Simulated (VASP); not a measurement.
# SiO2 (P1) in VASP: further runs

Runs on SiO2. Level: PBE. Tasks: single point.

Program: VASP 6.6.1. These are calculated values, not measurements. Logs are shortened: lines on timing, memory, paths and dates and some standing lists are left out, and cuts for length are marked.

## Step 1: The cell of the first run

The typed cell holds 24 atoms: a = 7.383 Å, b = 7.383 Å, c = 7.663 Å, α = 90.00°, β = 90.00°, γ = 90.00°.

## Step 2: Single point, PBE

The input, INCAR:

```
SYSTEM = SiO2
  ALGO = Normal
  EDIFF = 1E-6
  ENCUT = 520
  GGA = PE
  GGA_COMPAT = .False.
  ISIF = 2
  ISMEAR = -1
  LASPH = .True.
  LCHARG = .True.
  LELF = .True.
  LREAL = .False.
  LVHAR = .True.
  LWAVE = .False.
  NBANDS = 82
  NELM = 120
  PREC = Accurate
  SIGMA = 0.3705
```

The input, KPOINTS:

```
Automatic mesh
0
Gamma
  2 2 2
  0.5 0.5 0.5
```

The input, POSCAR:

```
SiO2
1.0
    5.2202621087     -5.2202621087      0.0000000000
   -5.2202621087     -5.2202621087      0.0000000000
    0.0000000000      0.0000000000     -7.6628554856
Si O
8 16
Direct
   -0.0784824577      0.4005057517      0.5105209158
    0.4043970314      0.3663426204      0.0062856464
    0.4668806756     -0.1429705031      0.4600855395
   -0.1476923924     -0.0903144306     -0.0095495733
    0.6447709770      0.1682742134      0.2274575063
    0.2223503295      0.1309420841      0.7210728442
    0.1411833323      0.6575284782      0.2282145348
    0.6330407231      0.6091112733      0.7332850020
    0.7134111128      0.0679686178      0.0595805312
    0.2949489830     -0.0482109892      0.5793298606
    0.2229240555      0.5072877463      0.0950327200
    0.7694954614      0.4221998731      0.7146933686
    0.7785696226      0.2751096535      0.3804614358
    0.3677928349      0.1968721069      0.8953319050
    0.3150500810      0.7765000905      0.3302811863
    0.7493031803      0.7069196763      0.8783520729
    0.5424945033      0.3268595455      0.1581617978
    0.0864133813      0.3034264309      0.6472079513
   -0.0309600355      0.7658876924      0.0844934374
    0.6021092303      0.6817376074      0.5042277004
    0.5559887491      0.0002308313      0.3398183621
    0.0543822310      0.0624716716      0.9288461740
    0.0006006403      0.5575370430      0.3618828523
    0.4883038336      0.5132998965      0.8361300839
```

Potentials or basis: VASP PAW PBE potentials, release 64 (Si, O).

The run is started by

```
$ cat potpaw_PBE.64/Si/POTCAR potpaw_PBE.64/O/POTCAR > POTCAR
$ mpirun -np 1 vasp_std > vasp.out
```

OUTCAR:

```text
SYSTEM = SiO2
   EDIFF = 1E-6
   ENCUT = 520
   GGA = PE
   ISIF = 2
   ISMEAR = -1
   LASPH = .True.
   LREAL = .False.
   NELM = 120
   PREC = Accurate

 ion  position               nearest neighbor table
   1  0.922  0.401  0.511-  13 1.72  23 1.73  18 1.76  12 1.93   8 3.13
   2  0.404  0.366  0.006-  14 1.54  17 1.57  24 1.81  11 1.83   5 2.86   6 3.10
   3  0.467  0.857  0.460-  21 1.55  15 1.61  20 1.67  10 1.71   8 3.04
   4  0.852  0.910  0.990-  19 1.55   9 1.64  16 1.89  22 1.93   5 3.05
   5  0.645  0.168  0.227-  17 1.49   9 1.57  21 1.65  13 1.72   2 2.86   4 3.05
   6  0.222  0.131  0.721-  18 1.72  14 1.78  10 1.79  22 2.08   2 3.10
   7  0.141  0.658  0.228-  11 1.62  23 1.63  15 1.74  19 1.86
   8  0.633  0.609  0.733-  24 1.50  16 1.58  12 1.71  20 1.85   3 3.04   1 3.13
   9  0.713  0.068  0.060-   5 1.57   4 1.64
  10  0.295  0.952  0.579-   3 1.71   6 1.79
  11  0.223  0.507  0.095-   7 1.62   2 1.83
  12  0.769  0.422  0.715-   8 1.71   1 1.93
  13  0.779  0.275  0.380-   1 1.72   5 1.72
  14  0.368  0.197  0.895-   2 1.54   6 1.78
[... 8 lines left out ...]
  23  0.001  0.558  0.362-   7 1.63   1 1.73
  24  0.488  0.513  0.836-   8 1.50   2 1.81

  LATTYP: Found a simple tetragonal cell.
 ALAT       =     7.3825654733
 C/A-ratio  =     1.0379664784

  Lattice vectors:

 A1 = (   5.2202621087,  -5.2202621087,   0.0000000000)
 A2 = (  -5.2202621087,  -5.2202621087,   0.0000000000)
 A3 = (   0.0000000000,   0.0000000000,  -7.6628554856)

Analysis of symmetry for initial positions (statically):
=====================================================================
 Subroutine PRICEL returns:
 Original cell was already a primitive cell.

 Routine SETGRP: Setting up the symmetry group for a
 simple tetragonal supercell.

 Subroutine GETGRP returns: Found  1 space group operations
 (whereof  1 operations were pure point group operations)
 out of a pool of 16 trial point group operations.

The static configuration has the point symmetry C_1 .

Analysis of symmetry for dynamics (positions and initial velocities):
=====================================================================
 Subroutine PRICEL returns:
 Original cell was already a primitive cell.

 Routine SETGRP: Setting up the symmetry group for a
 simple tetragonal supercell.

 Subroutine GETGRP returns: Found  1 space group operations
 (whereof  1 operations were pure point group operations)
 out of a pool of 16 trial point group operations.

The dynamic configuration has the point symmetry C_1 .

 Subroutine INISYM returns: Found  1 space group operations
 (whereof  1 operations are pure point group operations),
 and found     1 'primitive' translations

----------------------------------------------------------------------------------------

                                     Primitive cell

  volume of cell :     417.6430

  direct lattice vectors                    reciprocal lattice vectors
     5.220262109 -5.220262109  0.000000000     0.095780631 -0.095780631  0.000000000
    -5.220262109 -5.220262109  0.000000000    -0.095780631 -0.095780631  0.000000000
     0.000000000  0.000000000 -7.662855486     0.000000000  0.000000000 -0.130499655

  length of vectors
     7.382565473  7.382565473  7.662855486     0.135454268  0.135454268  0.130499655

  position of ions in fractional coordinates (direct lattice)
     0.921517542  0.400505752  0.510520916
     0.404397031  0.366342620  0.006285646
     0.466880676  0.857029497  0.460085539
     0.852307608  0.909685569  0.990450427
     0.644770977  0.168274213  0.227457506
     0.222350330  0.130942084  0.721072844
[... 16 lines left out ...]
     0.000600640  0.557537043  0.361882852
     0.488303834  0.513299897  0.836130084

  ion indices of the primitive-cell ions
   primitive index   ion index
                 1           1
                 2           2
                 3           3
                 4           4
                 5           5
                 6           6
[... 16 lines left out ...]
                23          23
                24          24

----------------------------------------------------------------------------------------

 KPOINTS: Automatic mesh

Automatic generation of k-mesh.
 Grid dimensions read from file:
 generate k-points for:    2    2    2

 Generating k-lattice:

  Cartesian coordinates                     Fractional coordinates (reciprocal lattice)
     0.047890316 -0.047890316  0.000000000     0.500000000  0.000000000  0.000000000
    -0.047890316 -0.047890316  0.000000000     0.000000000  0.500000000  0.000000000
     0.000000000  0.000000000 -0.065249828     0.000000000  0.000000000  0.500000000

  Length of vectors
     0.067727134  0.067727134  0.065249828

  Shift w.r.t. Gamma in fractional coordinates (k-lattice)
     0.500000000  0.500000000  0.500000000

 Subroutine IBZKPT returns following result:
 ===========================================

 Found      4 irreducible k-points:

 Following reciprocal coordinates:
            Coordinates               Weight
  0.250000  0.250000  0.250000      2.000000
 -0.250000  0.250000  0.250000      2.000000
 -0.250000 -0.250000  0.250000      2.000000
  0.250000 -0.250000  0.250000      2.000000
   k-points           NKPTS =      4   k-points in BZ     NKDIM =      4   number of bands    NBANDS=     82
   number of dos      NEDOS =    301   number of ions     NIONS =     24
   total plane-waves  NPLWV = 188160
   dimension x,y,z NGX =    56 NGY =   56 NGZ =   60
   dimension x,y,z NGXF=   112 NGYF=  112 NGZF=  120
   ions per type =               8  16
   NGX,Y,Z   is equivalent  to a cutoff of  12.61, 12.61, 13.02 a.u.
   NGXF,Y,Z  is equivalent  to a cutoff of  25.22, 25.22, 26.03 a.u.
 SYSTEM =  SiO2
   PREC   = accura    normal or accurate (medium, high low for compatibility)
   ISTART =      0    job   : 0-new  1-cont  2-samecut
   ICHARG =      2    charge: 1-file 2-atom 10-const
   ISPIN  =      1    spin polarized calculation?
   LNONCOLLINEAR =      F non collinear calculations
   LSORBIT =      F    spin-orbit coupling
   LASPH  =      T    aspherical Exc in radial PAW
   ENCUT  =  520.0 eV  38.22 Ry    6.18 a.u.  13.73 13.73 14.25*2*pi/ulx,y,z
   NELM   =    120;   NELMIN=  2; NELMDL= -5     # of ELM steps
   EDIFF  = 0.1E-05   stopping-criterion for ELM
   LREAL  =      F    real-space projection
   EDIFFG = 0.1E-04   stopping-criterion for IOM
   NSW    =      0    number of steps for IOM
   IBRION =     -1    ionic relax: 0-MD 1-quasi-New 2-CG
   NFREE  =      0    steps in history (QN), initial steepest desc. (CG)
   ISIF   =      2    stress and relaxation
   ISYM   =      2    0-nonsym 1-usesym 2-fastsym
   POTIM  = 0.5000    time-step for ionic-motion
   TEBEG  =    0.0;   TEEND  =   0.0 temperature during run
   PSTRESS=    0.0 pullay stress
   NELECT =     128.0000    total number of electrons
   NUPDOWN=      -1.0000    fix difference up-down
   EMIN   =  10.00;   EMAX   =-10.00  energy-range for DOS
   EFERMI =   0.00;   METHOD = LEGACY
   ISMEAR =    -1;   SIGMA  =   0.37  broadening in eV -4-tet -1-fermi 0-gaus
   EFERMI_NEDOS =   21; number of points for ismear=-14 and -15
   IALGO  =     38    algorithm
   IMIX   =      4    mixing-type and parameters
     AMIX     =   0.40;   BMIX     =  1.00
     AMIX_MAG =   1.60;   BMIX_MAG =  1.00
  volume/ion in A,a.u.               =      17.40       117.43
  Fermi-wavevector in a.u.,A,eV,Ry     =   1.103764  2.085812 16.575923  1.218296
  Thomas-Fermi vector in A             =   2.240227
   LORBIT       =      0    0 simple, 1 ext, 2 COOP (PROOUT), +10 PAW based schemes
   GGA     = PE    functional components
   LHFCALC =     F    Hartree Fock is set to
   AEXX    =    0.0000 exact exchange contribution
   IVDW    =     0    specifies the selected vdW correction
   LEPSILON=     F    determine dielectric tensor
   LRPA    =     F    only Hartree local field effects (RPA)
 non-spin polarized calculation
  energy-cutoff  :      520.00
  volume of cell :      417.64
 maximum number of plane-waves:     11244
 NGX is ok and might be reduce to    54
   NGX = 27   NGY = 27   NGZ = 29

 number of electron     127.9999984 magnetization

 Free energy of the ion-electron system (eV)
  ---------------------------------------------------
  ext. energy  EPLUGINS =         0.00000000
  ---------------------------------------------------
  free energy    TOTEN  =      -175.57697949 eV

  energy without entropy =     -175.30696157  energy(sigma->0) =     -175.44197053

 E-fermi :   1.7703     XC(G=0):  -7.6105

 val. band max:        0.4193144798   @ k =   0.2500   0.2500   0.2500
 cond. band min:       2.9831617102   @ k =  -0.2500  -0.2500   0.2500
 fundamental gap:      2.5638472304
 Fermi energy:         1.7703238871

 k-point     1 :       0.2500    0.2500    0.2500
  band No.  band energies     occupation
      1     -21.1693      2.00000
      2     -20.0008      2.00000
      3     -19.6528      2.00000
      4     -19.4988      2.00000
      5     -19.1774      2.00000
      6     -18.9539      2.00000
[... 68 lines left out ...]
     75       6.8659      0.00000
     76       7.1706      0.00000

 k-point     2 :      -0.2500    0.2500    0.2500
  band No.  band energies     occupation
      1     -21.1691      2.00000
      2     -20.0028      2.00000
      3     -19.6695      2.00000
      4     -19.4785      2.00000
      5     -19.1254      2.00000
      6     -19.0090      2.00000
[... 68 lines left out ...]
     75       6.8927      0.00000
     76       7.2078      0.00000

 k-point     3 :      -0.2500   -0.2500    0.2500
  band No.  band energies     occupation
      1     -21.1689      2.00000
      2     -20.0162      2.00000
      3     -19.6218      2.00000
      4     -19.5038      2.00000
      5     -19.1560      2.00000
      6     -18.9864      2.00000
[... 68 lines left out ...]
     75       7.0413      0.00000
     76       7.2065      0.00000

 k-point     4 :       0.2500   -0.2500    0.2500
  band No.  band energies     occupation
      1     -21.1682      2.00000
      2     -20.0238      2.00000
      3     -19.6132      2.00000
      4     -19.5143      2.00000
      5     -19.1510      2.00000
      6     -18.9471      2.00000
[... 68 lines left out ...]
     75       6.9021      0.00000
     76       7.0631      0.00000
 [bands above 76 left out]

------------------------ aborting loop because EDIFF is reached ----------------------------------------

  FORCE on cell =-STRESS in cart. coord.  units (eV):
  Direction    XX          YY          ZZ          XY          YZ          ZX
  --------------------------------------------------------------------------------------
  -------------------------------------------------------------------------------------
  Total      -14.9037038    -14.2996139    -26.2592381      1.9215252      0.0648136     -2.1238928
  in kB      -57.1741272    -54.8566958   -100.7366384      7.3714243      0.2486402     -8.1477544
  external PRESSURE =     -70.9224871 kB  Pullay stress =       0.0000000 kB

 VOLUME and BASIS-vectors are now :
 -----------------------------------------------------------------------------
  energy-cutoff  :      520.00
  volume of cell :      417.64
      direct lattice vectors                 reciprocal lattice vectors
     5.220262109 -5.220262109  0.000000000     0.095780631 -0.095780631  0.000000000
    -5.220262109 -5.220262109  0.000000000    -0.095780631 -0.095780631  0.000000000
     0.000000000  0.000000000 -7.662855486     0.000000000  0.000000000 -0.130499655

 POSITION                                       TOTAL-FORCE (eV/Angst)
 -----------------------------------------------------------------------------------
      2.71982     -6.90131     -3.91205        -0.740138      2.230643     -1.362243
      0.19865     -4.02346     -0.04817        -6.756864     -3.836804      1.656080
     -2.03668     -6.91116     -3.52557        -0.758778      3.085877      0.097218
     -0.29953     -9.19807     -7.58968         0.958467     -1.986232      3.560396
      2.48744     -4.24431     -1.74297         5.125059     -0.905546     -6.169085
      0.47717     -1.84428     -5.52548        -1.086725      2.594762     -3.171764
[... 16 lines left out ...]
     -2.90735     -2.91362     -2.77306         0.618036      1.189743     -2.594787
     -0.13049     -5.22863     -6.40714        -2.225520      6.363737     -4.268849
 -----------------------------------------------------------------------------------
    total drift:                                0.000572      0.000899      0.000561

  FREE ENERGIE OF THE ION-ELECTRON SYSTEM (eV)
  ---------------------------------------------------
  free  energy   TOTEN  =      -175.5769794949 eV

  energy  without entropy=     -175.3069615692  energy(sigma->0) =     -175.44197053
```

Run time: 5.1 min. Hardware: 1 thread of Oxide Virtual Turin-like, shared host; peak memory 0.45 GiB.

Results:

| Property | Result |
| --- | --- |
| Free energy | -175.5770 eV |
| Pressure | -7.1 GPa |
| Largest force | 8.071 eV/Å |
| Band gap on the k mesh | 2.56 eV (least direct gap 2.59 eV) |

Forces on the atoms (eV/Å):
```
Si  -0.740  2.231 -1.362
Si  -6.757 -3.837  1.656
Si  -0.759  3.086  0.097
Si   0.958 -1.986  3.560
Si   5.125 -0.906 -6.169
Si  -1.087  2.595 -3.172
Si  -1.048 -0.936  0.955
Si   4.037 -2.000  3.780
O    2.752  0.396  1.835
O   -1.913 -2.384 -3.355
O    3.237 -0.342  1.086
O    0.753 -2.291  4.920
O    1.120 -0.603 -0.019
O    0.854  3.515  3.680
O   -0.496  4.698  3.093
O   -3.440 -5.133 -1.103
O   -5.410 -0.813  0.965
O    1.598 -0.026  1.751
O    4.533 -1.131 -5.026
O   -1.140 -0.323 -3.950
O   -0.813 -3.153  0.893
O    0.243  1.791  2.748
O    0.618  1.190 -2.595
O   -2.226  6.364 -4.269
```

Caveat: the cell stands under tension; the atoms stand as in a frame of molecular dynamics; so wide a smearing shifts energies and pressures; a shifted mesh leaves out Γ, where band edges can lie; forces of over 1 eV/Å act on the atoms, so gaps and moduli don't describe the material at rest.

## Step 3: Single point, PBE

The input, INCAR:

```
PREC = Accurate
ENCUT = 520
EDIFF = 1E-6
ISMEAR = -1
SIGMA = 0.3705
LREAL = False
LASPH = True
NELM = 120
ALGO = Normal
ISIF = 2
LWAVE = False
LCHARG = False
GGA = PE
NBANDS = 82
GGA_COMPAT = False
```

KPOINTS is that of step 2.

The input, POSCAR:

```
SiO2
1.0
    5.2202621087     -5.2202621087      0.0000000000
   -5.2202621087     -5.2202621087      0.0000000000
    0.0000000000      0.0000000000     -7.6628554856
Si O
8 16
Direct
   -0.0425387644      0.4439605621      0.4553862469
    0.5313673801      0.3602985752     -0.0188141353
    0.4753866661     -0.1519753191      0.4846394411
   -0.0373072263     -0.0965584657     -0.0188673792
    0.7027955539      0.1488990368      0.2572293062
    0.1912105138      0.1695366979      0.7295233494
    0.2786635938      0.6485877394      0.1882975612
    0.7394290592      0.6227556073      0.7429321890
    0.8417134827     -0.0168765472      0.1447644422
    0.2734350250     -0.0233347478      0.5662724565
    0.3262314161      0.4269271262      0.1052268311
    0.8353960796      0.4903810281      0.6296635776
    0.8191343482      0.3148138859      0.4093425755
    0.4094534825      0.2411672965      0.8276281618
    0.4699450811      0.7327506589      0.2916709057
    0.7846107944      0.7895452209      0.8667943709
    0.6373004709      0.2539300657      0.1033308016
    0.1335426240      0.3196328968      0.6163074599
    0.1055787983      0.7286542171      0.0663535938
    0.6228367335      0.8045373800      0.6403588074
    0.5770793568      0.0067920919      0.3803262381
    0.0477462615      0.0799208912      0.8664493298
    0.1201236618      0.5945561612      0.3348417577
    0.6059511829      0.5197647060      0.8593404916
```

Potentials or basis: VASP PAW PBE potentials, release 64 (Si, O).

The run is started by

```
$ cat potpaw_PBE.64/Si/POTCAR potpaw_PBE.64/O/POTCAR > POTCAR
$ mpirun -np 1 vasp_std > vasp.out
```

It took 5.3 min on 1 thread of Oxide Virtual Turin-like, shared host; peak memory 0.45 GiB.

The run converged. Its results:

```yaml
Free_energy: -173.4721 eV
Pressure: -3.5 GPa
Largest_force: 14.185 eV/Å
Band_gap_on_the_k_mesh: 2.93 eV (least direct gap 2.96 eV)
```

Forces on the atoms (eV/Å):
```
Si    4.030 -11.463  -3.545
Si  -10.996   5.692   6.920
Si   -3.500  -0.766  -1.620
Si    0.327   2.247  -0.266
Si    7.711   2.025  -5.991
Si    8.831  -0.945  -2.020
Si    1.922   3.379  -0.218
Si   -7.714  -3.152  -0.515
O    -1.743  -1.234  -1.374
O     1.429  -0.476  -0.637
O    -0.197  -4.051   0.330
O     2.758  -2.303   2.095
O     1.339  11.337   7.474
O    -0.241   1.559  -0.303
O    -1.169   3.570   0.358
O     2.764  -6.046  -3.933
O     2.743  -1.404  -1.502
O    -6.394  -1.332   5.319
O    -2.124  -2.547   2.303
O     0.837   3.262   2.486
O    -1.847  -6.108   2.537
O     0.884   1.272  -0.823
O    -0.177   4.442  -4.147
O     0.526   3.042  -2.927
```

Stress tensor (GPa, compression positive):
```
-5.32  3.29 -5.12
 3.29 -5.41 -0.21
-5.12 -0.21  0.29
```

Levels at points of the mesh, in eV from the valence-band top:
```tsv
k point	band 61	band 62	band 63	band 64	band 65	band 66	band 67	band 68
(0.25, 0.25, 0.25)	-0.65	-0.57	-0.18	0.00	3.00	3.84	4.35	4.89
```

Caveat: the stress differs along the axes, from -5 to 0 GPa; the atoms stand as in a frame of molecular dynamics; so wide a smearing shifts energies and pressures; a shifted mesh leaves out Γ, where band edges can lie; forces of over 1 eV/Å act on the atoms, so gaps and moduli don't describe the material at rest.

[end of part 1 of 2]
